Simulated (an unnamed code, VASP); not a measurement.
**One calculation of Al2BN3, two programs**

Contents of INCAR:

```
  ALGO = Normal
  EDIFF = 1E-6
  EDIFFG = -0.04
  ENCUT = 600
  GGA = PE
  IBRION = 2
  ISIF = 3
  ISMEAR = 0
  LASPH = T
  LCHARG = F
  LREAL = F
  LWAVE = F
  NELM = 60
  NSW = 90
  PREC = Accurate
  SIGMA = 0.1
```

File KPOINTS:

```
k-points
0
Gamma
  8 8 8
```

Contents of POSCAR:

```
Al2BN3
1.0
   -1.6023043300      1.6023043300      6.7980015300
    1.6023043300     -1.6023043300      6.7980015300
    1.6023043300      1.6023043300     -6.7980015300
Al B N
2 1 3
Direct
    0.6666666700      0.6666666700      0.0000000000
    0.3333333300      0.3333333300      0.0000000000
    0.0000000000      0.0000000000      0.0000000000
    0.4166666700      0.9166666700      0.5000000000
    0.0833333300      0.5833333300      0.5000000000
    0.7500000000      0.2500000000      0.5000000000
```

Input for the unnamed code:

```yaml
crystal:
  lattice:
    - [-1.60230433, 1.60230433, 6.79800153]
    - [1.60230433, -1.60230433, 6.79800153]
    - [1.60230433, 1.60230433, -6.79800153]
  atoms:
    - { symbol: Al, position: [0.66666667, 0.66666667, 0.0] }
    - { symbol: Al, position: [0.33333333, 0.33333333, 0.0] }
    - { symbol: B, position: [0.0, 0.0, 0.0] }
    - { symbol: "N", position: [0.41666667, 0.91666667, 0.5] }
    - { symbol: "N", position: [0.08333333, 0.58333333, 0.5] }
    - { symbol: "N", position: [0.75, 0.25, 0.5] }
basis:
  ecutwfc: 420
kpoints:
  mp_grid: { grid: [8, 8, 8] }
hamiltonian:
  xc: pbe
scf:
  occupations: { method: gaussian, width: 0.1 }
  lower_state_search: "off"
output:
  forces: true
  stress: true
  eigenvalues: true
relax:
  adjacent_minimum: "off"
  f_tol: 0.04
  max_steps: 70
  cell: { stress_tol: 0.4 }
```

Alike in both runs: task relaxation of cell and atoms; functional PBE; k mesh 8 × 8 × 8; occupations gaussian, width 0.1 eV; no spin polarisation.

|  | VASP | unnamed code |
| --- | --- | --- |
| version | VASP 6.6.1 | unnamed code |
| potentials or method | VASP PAW PBE potentials, release 64 (Al, B, N) | scalar-relativistic, plane waves, PAW |
| plane-wave cutoff (eV) | 600 | 420 |
| valence electrons in the cell | 24 | 24 |

|  | VASP | unnamed code | unnamed code less VASP |
| --- | --- | --- | --- |
| gap on the k mesh at the Fermi level, each at its own relaxed structure (eV) | 2.99 | 2.99 | +0.002 |
| relaxed volume (Å³/atom) | 8.98 | 9.00 | +0.011 |
| relaxed length of the cell vector where the two differ most in proportion (Å) | 6.702 | 6.704 | +0.0021 |

Noted on VASP's run: the volume moved by over 15 %.

How long it took:

|  | unnamed code | VASP |
| --- | --- | --- |
| wall time | 31 s | not given |
| run on | 1 thread | 1 core |
| processor | Intel Xeon 6975P-C (Granite Rapids) | Intel Xeon 6975P-C (Granite Rapids) |
| launch command | `dft run input.yaml --threads 1 --pin off --max-ram 2560MiB --backend cpu --events-out ev --progress --plain --runs-dir out` | `mpirun -np 1 vasp_std > vasp.out` |

Each run was timed once on a host shared with other jobs, which can slow it. The unnamed code's time covers its whole relaxation, of 9 steps. The unnamed code was a development build.
